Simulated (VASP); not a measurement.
VCrC2:

```
Cr V C
1.0
     1.46063    0.84330    4.73939
    -1.46063    0.84330    4.73939
     0.00000   -1.68659    4.73939
Cr V C
1 1 2
Direct
  0.50000 0.50000 0.50000
  0.00000 0.00000 0.00000
  0.24876 0.24876 0.24876
  0.75124 0.75124 0.75124
```

Base run:

| Property | Result |
| --- | --- |
| Program | VASP 6.6.1 |
| Functional | PBE |
| Potentials or basis | VASP PAW PBE potentials, release 64 (Cr_pv, V_sv, C) |
| Cutoff | 520 eV |
| k mesh | 9 × 9 × 9 |
| Occupations | fermi-dirac, width 0.05 eV |
| Spin | collinear spin, ferromagnetic start |
| Starting moments | [3.72, 2.48, 0.0, 0.0] μB |
| Fixed moment | 6.2 μB |

Its results: pressure 49.4 GPa; site moments Cr +2.95; V +1.89; C +0.32 μB; largest force 0.108 eV/Å.

Task: The run is repeated on the same cell with these changes: fixed moment from 6.2 μB to 10 μB; moments at the start from [3.72, 2.48, 0.0, 0.0] to [6.0, 4.0, 0.0, 0.0]. What comes out?

Result: Pressure 111.7 GPa; site moments Cr +3.78; V +3.04; C +0.85 μB; largest force 0.316 eV/Å.

Caveats: the total moment is fixed, so each spin has its own Fermi level and the state may be an excited one; the cell stands under pressure (at least some runs); the stress differs along the axes, from 110 to 116 GPa (at least some runs).

Cost: of two timed runs behind this (PBE single point; inputs of 4 atoms), the shorter took 5.9 min of wall time and the longer 7.4 min, on one MPI rank of Intel Xeon Platinum 8259CL (Skylake/Cascade Lake). Launch command: `mpirun -np 1 vasp_std > vasp.out`. The hosts were shared with other jobs, which can slow a run.
